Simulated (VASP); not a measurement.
Write the native input for VASP 6.6.1 that does the following.

```
Task                   : single point
Functional             : PBE
Potentials or basis    : VASP PAW PBE potentials, release 64 (As, Sb, B)
Cutoff                 : 500 eV
k mesh                 : 4 × 4 × 4
Occupations            : gaussian, width 0.01 eV
Spin                   : no spin polarisation
Dipole correction      : no
Further INCAR settings : ALGO = Normal; EDIFF = 1e-06; NBANDS = 16
```

The structure of B2SbAs lies in POSCAR:

```
B2SbAs
1.0
    1.7774494838      1.0262109380      5.8120721616
   -1.7774494838      1.0262109380      5.8120721616
    0.0000000000     -2.0524218759      5.8120721616
As Sb B
1 1 2
Direct
    0.0013274929      0.0013274929      0.0013274929
    0.4992616358      0.4992616358      0.4992616358
    0.6299940889      0.6299940889      0.6299940889
    0.1194167824      0.1194167824      0.1194167824
```

The input as run:

INCAR

```
SYSTEM = B2SbAs
ALGO = Normal
EDIFF = 1E-6
ENCUT = 500
GGA = PE
GGA_COMPAT = .False.
ISIF = 2
ISMEAR = 0
LASPH = .True.
LCHARG = .True.
LELF = .True.
LREAL = .False.
LVHAR = .True.
LWAVE = .False.
NBANDS = 16
NELM = 120
PREC = Accurate
SIGMA = 0.01
```

KPOINTS

```
k-points
0
Gamma
  4 4 4
  0 0 0
```

Potentials or basis: VASP PAW PBE potentials, release 64 (As, Sb, B).

Launch:

```bash
$ cat potpaw_PBE.64/As/POTCAR potpaw_PBE.64/Sb/POTCAR potpaw_PBE.64/B/POTCAR > POTCAR
$ mpirun -np 1 vasp_std > vasp.out
```

Results of the run:

| Property | Result |
| --- | --- |
| Pressure | 2.4 GPa |
| Largest force | 0.070 eV/Å |
| Band gap on the k mesh | 0.80 eV (least direct gap 1.39 eV) |

Caveat: the k points lie up to 0.52 Å⁻¹ apart; spin-orbit coupling is left out, which moves the levels of the heavy elements.

It took 55 s on 1 thread of Intel Xeon 8481C, with other jobs on the host, peak memory 0.31 GiB.
